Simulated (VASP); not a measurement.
# MgZrH4 (P4/mmm) in VASP: a series of runs

The runs below take MgZrH4 through single point, with PBE.

Program: VASP 6.6.1. These are calculated values, not measurements. Logs are shortened: lines on timing, memory, paths and dates and some standing lists are left out, and cuts for length are marked.

## Step 1: The cell of the first run

Symmetry: P4/mmm, No. 123, tetragonal system. The conventional cell has a = 4.309 Å, b = 4.309 Å, c = 2.853 Å, α = 90.00°, β = 90.00°, γ = 90.00°. Within 2.9 Å of Mg (site symmetry 4/mmm) lie 8 H at 2.10 Å and 2 Mg at 2.85 Å. Within 3.5 Å of Zr (site symmetry 4/mmm) lie 16 H at 2.65 Å and 2 Zr at 2.85 Å and 4 Mg at 3.05 Å. Within 1.6 Å of H (site symmetry m2m) lie 1 H at 1.22 Å.

The cell was generated, and may not be a known phase.

## Step 2: Single point, PBE

INCAR

```
SYSTEM = MgZrH4
PREC = Accurate
ENCUT = 600
EDIFF = 1E-6
ISMEAR = 0
SIGMA = 0.15
LREAL = .False.
LASPH = .True.
NELM = 120
ALGO = Normal
ISIF = 2
LWAVE = .False.
LCHARG = .False.
GGA = PE
NBANDS = 18
GGA_COMPAT = .False.
```

KPOINTS

```
regular mesh
0
Gamma
  3 3 3
  0 0 0
```

POSCAR

```
MgZrH4
1.0
    4.3093028887      0.0000000000      0.0000000000
    0.0000000000      4.3093028887      0.0000000000
    0.0000000000      0.0000000000      2.8525170758
Mg Zr H
1 1 4
Direct
    0.0000000000      0.0000000000      0.0000000000
    0.5000000000      0.5000000000      0.0000000000
    0.6410725907      0.0000000000      0.5000000000
    0.3589274093      0.0000000000      0.5000000000
    0.0000000000      0.3589274093      0.5000000000
    0.0000000000      0.6410725907      0.5000000000
```

Potentials or basis: VASP PAW PBE potentials, release 64 (Mg, Zr_sv, H).

Command:

```sh
$ cat potpaw_PBE.64/Mg/POTCAR potpaw_PBE.64/Zr_sv/POTCAR potpaw_PBE.64/H/POTCAR > POTCAR
$ mpirun -np 1 vasp_std > vasp.out
```

OUTCAR:

```text
SYSTEM = MgZrH4
   PREC = Accurate
   ENCUT = 600
   EDIFF = 1E-6
   ISMEAR = 0
   LREAL = .False.
   LASPH = .True.
   NELM = 120
   ISIF = 2
   GGA = PE

 ion  position               nearest neighbor table
   1  0.000  0.000  0.000-   3 2.10   4 2.10   5 2.10   6 2.10   3 2.10   4 2.10   5 2.10   6 2.10
                             2 3.05   2 3.05   2 3.05   2 3.05
   2  0.500  0.500  0.000-   1 3.05   1 3.05   1 3.05   1 3.05
   3  0.641  0.000  0.500-   1 2.10   1 2.10
   4  0.359  0.000  0.500-   1 2.10   1 2.10
   5  0.000  0.359  0.500-   1 2.10   1 2.10
   6  0.000  0.641  0.500-   1 2.10   1 2.10

  LATTYP: Found a simple tetragonal cell.
 ALAT       =     4.3093028887
 C/A-ratio  =     0.6619439732

  Lattice vectors:

 A1 = (   4.3093028887,   0.0000000000,   0.0000000000)
 A2 = (   0.0000000000,   4.3093028887,   0.0000000000)
 A3 = (   0.0000000000,   0.0000000000,   2.8525170758)

Analysis of symmetry for initial positions (statically):
=====================================================================
 Subroutine PRICEL returns:
 Original cell was already a primitive cell.

 Routine SETGRP: Setting up the symmetry group for a
 simple tetragonal supercell.

 Subroutine GETGRP returns: Found 16 space group operations
 (whereof 16 operations were pure point group operations)
 out of a pool of 16 trial point group operations.

The static configuration has the point symmetry D_4h.

Analysis of symmetry for dynamics (positions and initial velocities):
=====================================================================
 Subroutine PRICEL returns:
 Original cell was already a primitive cell.

 Routine SETGRP: Setting up the symmetry group for a
 simple tetragonal supercell.

 Subroutine GETGRP returns: Found 16 space group operations
 (whereof 16 operations were pure point group operations)
 out of a pool of 16 trial point group operations.

The dynamic configuration has the point symmetry D_4h.

 Subroutine INISYM returns: Found 16 space group operations
 (whereof 16 operations are pure point group operations),
 and found     1 'primitive' translations

----------------------------------------------------------------------------------------

                                     Primitive cell

  volume of cell :      52.9715

  direct lattice vectors                    reciprocal lattice vectors
     4.309302889  0.000000000  0.000000000     0.232056095  0.000000000  0.000000000
     0.000000000  4.309302889  0.000000000     0.000000000  0.232056095  0.000000000
     0.000000000  0.000000000  2.852517076     0.000000000  0.000000000  0.350567577

  length of vectors
     4.309302889  4.309302889  2.852517076     0.232056095  0.232056095  0.350567577

  position of ions in fractional coordinates (direct lattice)
     0.000000000  0.000000000  0.000000000
     0.500000000  0.500000000  0.000000000
     0.641072591  0.000000000  0.500000000
     0.358927409  0.000000000  0.500000000
     0.000000000  0.358927409  0.500000000
     0.000000000  0.641072591  0.500000000

  ion indices of the primitive-cell ions
   primitive index   ion index
                 1           1
                 2           2
                 3           3
                 4           4
                 5           5
                 6           6

----------------------------------------------------------------------------------------

 KPOINTS: regular mesh

Automatic generation of k-mesh.
 Grid dimensions read from file:
 generate k-points for:    3    3    3

 Generating k-lattice:

  Cartesian coordinates                     Fractional coordinates (reciprocal lattice)
     0.077352032  0.000000000  0.000000000     0.333333333  0.000000000  0.000000000
     0.000000000  0.077352032  0.000000000     0.000000000  0.333333333  0.000000000
     0.000000000  0.000000000  0.116855859     0.000000000  0.000000000  0.333333333

  Length of vectors
     0.077352032  0.077352032  0.116855859

  Shift w.r.t. Gamma in fractional coordinates (k-lattice)
     0.000000000  0.000000000  0.000000000

 Subroutine IBZKPT returns following result:
 ===========================================

 Found      6 irreducible k-points:

 Following reciprocal coordinates:
            Coordinates               Weight
  0.000000  0.000000  0.000000      1.000000
  0.333333  0.000000  0.000000      4.000000
  0.333333  0.333333  0.000000      4.000000
  0.000000  0.000000  0.333333      2.000000
  0.333333  0.000000  0.333333      8.000000
  0.333333  0.333333  0.333333      8.000000
   k-points           NKPTS =      6   k-points in BZ     NKDIM =      6   number of bands    NBANDS=     18
   number of dos      NEDOS =    301   number of ions     NIONS =      6
   total plane-waves  NPLWV =  31104
   dimension x,y,z NGX =    36 NGY =   36 NGZ =   24
   dimension x,y,z NGXF=    72 NGYF=   72 NGZF=   48
   ions per type =               1   1   4
   NGX,Y,Z   is equivalent  to a cutoff of  13.89, 13.89, 13.99 a.u.
   NGXF,Y,Z  is equivalent  to a cutoff of  27.78, 27.78, 27.97 a.u.
 SYSTEM =  MgZrH4
   PREC   = accura    normal or accurate (medium, high low for compatibility)
   ISTART =      0    job   : 0-new  1-cont  2-samecut
   ICHARG =      2    charge: 1-file 2-atom 10-const
   ISPIN  =      1    spin polarized calculation?
   LNONCOLLINEAR =      F non collinear calculations
   LSORBIT =      F    spin-orbit coupling
   LASPH  =      T    aspherical Exc in radial PAW
   ENCUT  =  600.0 eV  44.10 Ry    6.64 a.u.   8.61  8.61  5.70*2*pi/ulx,y,z
   NELM   =    120;   NELMIN=  2; NELMDL= -5     # of ELM steps
   EDIFF  = 0.1E-05   stopping-criterion for ELM
   LREAL  =      F    real-space projection
   EDIFFG = 0.1E-04   stopping-criterion for IOM
   NSW    =      0    number of steps for IOM
   IBRION =     -1    ionic relax: 0-MD 1-quasi-New 2-CG
   NFREE  =      0    steps in history (QN), initial steepest desc. (CG)
   ISIF   =      2    stress and relaxation
   ISYM   =      2    0-nonsym 1-usesym 2-fastsym
   POTIM  = 0.5000    time-step for ionic-motion
   TEBEG  =    0.0;   TEEND  =   0.0 temperature during run
   PSTRESS=    0.0 pullay stress
   NELECT =      18.0000    total number of electrons
   NUPDOWN=      -1.0000    fix difference up-down
   EMIN   =  10.00;   EMAX   =-10.00  energy-range for DOS
   EFERMI =   0.00;   METHOD = LEGACY
   ISMEAR =     0;   SIGMA  =   0.15  broadening in eV -4-tet -1-fermi 0-gaus
   EFERMI_NEDOS =   21; number of points for ismear=-14 and -15
   IALGO  =     38    algorithm
   IMIX   =      4    mixing-type and parameters
     AMIX     =   0.40;   BMIX     =  1.00
     AMIX_MAG =   1.60;   BMIX_MAG =  1.00
  volume/ion in A,a.u.               =       8.83        59.58
  Fermi-wavevector in a.u.,A,eV,Ry     =   1.142400  2.158823 17.756664  1.305078
  Thomas-Fermi vector in A             =   2.279098
   LORBIT       =      0    0 simple, 1 ext, 2 COOP (PROOUT), +10 PAW based schemes
   GGA     = PE    functional components
   LHFCALC =     F    Hartree Fock is set to
   AEXX    =    0.0000 exact exchange contribution
   IVDW    =     0    specifies the selected vdW correction
   LEPSILON=     F    determine dielectric tensor
   LRPA    =     F    only Hartree local field effects (RPA)
 non-spin polarized calculation
 Gauss-broadening in eV      SIGMA  =   0.15
  energy-cutoff  :      600.00
  volume of cell :       52.97
 maximum number of plane-waves:      1787
 NGX is ok and might be reduce to    36

 number of electron      17.9999998 magnetization

 Free energy of the ion-electron system (eV)
  ---------------------------------------------------
  ext. energy  EPLUGINS =         0.00000000
  ---------------------------------------------------
  free energy    TOTEN  =       -20.26746921 eV

  energy without entropy =      -20.23998491  energy(sigma->0) =      -20.25372706

 E-fermi :   6.2455     XC(G=0): -10.4192

 val. band max:        6.1002028479   @ k =   0.0000   0.0000   0.0000
 cond. band min:       6.2808118947   @ k =   0.3333   0.0000   0.3333
 fundamental gap:      0.1806090468
 Fermi energy:         6.2454910592

 k-point     1 :       0.0000    0.0000    0.0000
  band No.  band energies     occupation
      1     -43.3739      2.00000
      2     -21.4789      2.00000
      3     -21.4789      2.00000
      4     -20.5665      2.00000
      5      -4.5702      2.00000
      6      -0.7987      2.00000
      7       4.1018      2.00000
      8       4.1252      2.00000
      9       4.1252      2.00000
     10       6.1002      1.82925
     11       9.4846      0.00000
     12       9.5388      0.00000
     13       9.6801      0.00000
     14       9.6801      0.00000
     15      11.9914      0.00000
     16      13.2185      0.00000
     17      13.2185      0.00000
     18      15.8402      0.00000

 k-point     2 :       0.3333    0.0000    0.0000
  band No.  band energies     occupation
      1     -43.3731      2.00000
      2     -21.5085      2.00000
      3     -21.4769      2.00000
      4     -20.5657      2.00000
      5      -3.7048      2.00000
      6      -1.7386      2.00000
      7       3.2150      2.00000
      8       3.6791      2.00000
      9       4.5540      2.00000
     10       7.5843      0.00000
     11       8.1953      0.00000
     12       9.3756      0.00000
     13       9.7161      0.00000
     14      10.8052      0.00000
     15      11.3710      0.00000
     16      12.6411      0.00000
     17      14.9745      0.00000
     18      17.0965      0.00000

 k-point     3 :       0.3333    0.3333    0.0000
  band No.  band energies     occupation
      1     -43.3723      2.00000
      2     -21.5057      2.00000
      3     -21.5048      2.00000
      4     -20.5648      2.00000
      5      -2.9252      2.00000
      6      -1.5892      2.00000
      7       0.5523      2.00000
      8       3.8418      2.00000
      9       6.8606      0.00000
     10       7.0335      0.00000
     11       8.4555      0.00000
     12       8.5101      0.00000
     13       9.4133      0.00000
     14       9.4289      0.00000
     15      13.9726      0.00000
     16      14.8792      0.00000
     17      15.0180      0.00000
     18      17.7224      0.00000

 k-point     4 :       0.0000    0.0000    0.3333
  band No.  band energies     occupation
      1     -43.2483      2.00000
      2     -21.5924      2.00000
      3     -21.3546      2.00000
      4     -21.3546      2.00000
      5      -2.9494      2.00000
      6       0.6156      2.00000
      7       4.1186      2.00000
      8       4.1186      2.00000
      9       4.5468      2.00000
     10       6.9679      0.00000
     11       6.9750      0.00000
     12       7.8726      0.00000
     13       7.8726      0.00000
     14       9.7296      0.00000
     15      11.3564      0.00000
     16      12.8964      0.00000
     17      12.8964      0.00000
     18      16.3116      0.00000

 k-point     5 :       0.3333    0.0000    0.3333
  band No.  band energies     occupation
      1     -43.2477      2.00000
      2     -21.5882      2.00000
      3     -21.3759      2.00000
      4     -21.3533      2.00000
      5      -2.4081      2.00000
      6      -0.6146      2.00000
      7       4.4539      2.00000
      8       5.2650      2.00000
      9       5.5120      2.00000
     10       5.7959      1.99998
     11       6.2808      0.73913
     12       8.2197      0.00000
     13       8.4559      0.00000
     14       9.3709      0.00000
     15      10.0153      0.00000
     16      13.3620      0.00000
     17      14.5397      0.00000
     18      15.1155      0.00000

 k-point     6 :       0.3333    0.3333    0.3333
  band No.  band energies     occupation
      1     -43.2470      2.00000
      2     -21.5841      2.00000
      3     -21.3740      2.00000
      4     -21.3733      2.00000
      5      -1.8931      2.00000
      6      -0.9268      2.00000
      7       2.2087      2.00000
      8       5.5254      2.00000
      9       6.4726      0.03224
     10       7.0618      0.00000
     11       7.2282      0.00000
     12       8.4508      0.00000
     13       9.0003      0.00000
     14       9.4650      0.00000
     15       9.8597      0.00000
     16      10.5973      0.00000
     17      13.5938      0.00000
     18      15.8105      0.00000

------------------------ aborting loop because EDIFF is reached ----------------------------------------

  FORCE on cell =-STRESS in cart. coord.  units (eV):
  Direction    XX          YY          ZZ          XY          YZ          ZX
  --------------------------------------------------------------------------------------
  -------------------------------------------------------------------------------------
  Total        0.0395185      0.0395185      0.0572938      0.0000000      0.0000000     -0.0000000
  in kB        1.1952778      1.1952778      1.7329095      0.0000000      0.0000000     -0.0000000
  external PRESSURE =       1.3744884 kB  Pullay stress =       0.0000000 kB

 VOLUME and BASIS-vectors are now :
 -----------------------------------------------------------------------------
  energy-cutoff  :      600.00
  volume of cell :       52.97
      direct lattice vectors                 reciprocal lattice vectors
     4.309302889  0.000000000  0.000000000     0.232056095  0.000000000  0.000000000
     0.000000000  4.309302889  0.000000000     0.000000000  0.232056095  0.000000000
     0.000000000  0.000000000  2.852517076     0.000000000  0.000000000  0.350567577

 POSITION                                       TOTAL-FORCE (eV/Angst)
 -----------------------------------------------------------------------------------
      0.00000      0.00000      0.00000        -0.000000      0.000000      0.000000
      2.15465      2.15465      0.00000        -0.000000      0.000000      0.000000
      2.76258      0.00000      1.42626        -0.006535      0.000000     -0.000000
      1.54673      0.00000      1.42626         0.006535      0.000000      0.000000
      0.00000      1.54673      1.42626        -0.000000      0.006535      0.000000
      0.00000      2.76258      1.42626         0.000000     -0.006535      0.000000
 -----------------------------------------------------------------------------------
    total drift:                                0.000000      0.000000      0.000000

  FREE ENERGIE OF THE ION-ELECTRON SYSTEM (eV)
  ---------------------------------------------------
  free  energy   TOTEN  =       -20.2674692082 eV

  energy  without entropy=      -20.2399849099  energy(sigma->0) =      -20.25372706
```

Wall time 7.9 s (1 thread of AMD EPYC 7R13 (Zen 3), shared host); peak memory 0.14 GiB.

What came out:

| Item | Value |
| --- | --- |
| Free energy | -20.2675 eV |
| Pressure | 0.1 GPa |
| Largest force | 0.007 eV/Å |
| Band gap on the k mesh | zero (bands 9 and 10 overlap by 1.06 eV) |

Forces on the atoms (eV/Å):
```
Mg   0.000  0.000  0.000
Zr   0.000  0.000  0.000
H   -0.007  0.000  0.000
H    0.007  0.000  0.000
H    0.000  0.007  0.000
H    0.000 -0.007  0.000
```

Caveat: the k points lie up to 0.73 Å⁻¹ apart, too coarse for converged energies and pressures of a metal.

(Part 1 of 2 ends here.)

The gap in the log of VASP goes by the Fermi energy; the results here count the filled bands.